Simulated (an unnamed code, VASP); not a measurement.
**Two plane-wave programs on Ni**

File POSCAR:

```
Ni
1.0
    0.0000000000      3.5317333300      3.5317333300
    1.7658666700      0.0000000000      1.7658666700
    1.7658666700      1.7658666700      0.0000000000
Ni
2
Direct
    0.0000000000      0.0000000000      0.0000000000
    0.5000000000      0.0000000000      0.0000000000
```

INCAR.step1

```
PREC = Accurate
ENCUT = 520
ISMEAR = -1
SIGMA = 0.05
LREAL = F
LASPH = T
NELM = 150
ISPIN = 2
MAGMOM = 0.4 0.4
LMAXMIX = 4
NBANDS = 21
GGA = PE
ALGO = Normal
EDIFF = 1E-4
LWAVE = T
LCHARG = F
```

INCAR.step2

```
PREC = Accurate
ENCUT = 520
EDIFF = 1E-6
ISMEAR = -1
SIGMA = 0.05
LREAL = F
LASPH = T
NELM = 150
ALGO = Normal
ISIF = 2
LWAVE = F
LCHARG = T
ISPIN = 2
MAGMOM = 0.4 0.4
LORBIT = 11
LMAXMIX = 4
METAGGA = R2SCAN
LMIXTAU = T
LELF = T
LVHAR = T
NBANDS = 21
ISTART = 1
```

File KPOINTS:

```
regular mesh
0
Gamma
  7 14 14
```

Input for the unnamed code:

```yaml
crystal:
  lattice:
    - [0.0, 3.53173333, 3.53173333]
    - [1.76586667, 0.0, 1.76586667]
    - [1.76586667, 1.76586667, 0.0]
  atoms:
    - { symbol: Ni, position: [0.0, 0.0, 0.0], spin: 0.4 }
    - { symbol: Ni, position: [0.5, 0.0, 0.0], spin: 0.4 }
magnetization:
  spin_polarized: true
hamiltonian:
  xc: r2scan
  pseudopotentials: { kind: paw }
basis:
  ecutwfc: 500
kpoints:
  mp_grid: { grid: [7, 14, 14] }
scf:
  occupations: { method: fermi_dirac, width: 0.05 }
  lower_state_search: "off"
output:
  forces: true
  stress: true
```

Change from the starting cell: parallel moments scaled by 0.2, plain SCF.

Alike in both runs: task single point; functional r2SCAN; k mesh 7 × 14 × 14; occupations fermi-dirac, width 0.05 eV; collinear spin.

|  | VASP | unnamed code |
| --- | --- | --- |
| version | VASP 6.6.1 | unnamed code |
| potentials or method | VASP PAW PBE potentials, release 64 (Ni) | PAW, plane waves, scalar-relativistic |
| plane-wave cutoff (eV) | 520 | 500 |
| valence electrons in the cell | 20 | 36 |

|  | VASP | unnamed code | unnamed code less VASP |
| --- | --- | --- | --- |
| pressure (GPa) | -8.5 | -8.8 | -0.36 |
| net moment per atom (μB) | 0.75 | 0.76 | +0.009 |
| size of the moment on the site where the two differ most (μB) | 0.78 | 0.83 | +0.055 |

VASP's potentials were made for PBE, not for r2SCAN. Site moments also hang on the region over which each program counts them. VASP's potentials hold 20 valence electrons a cell and the unnamed code's 36, so a difference there can come from the potentials and not from the codes. The unnamed code's warnings: stability check not made.
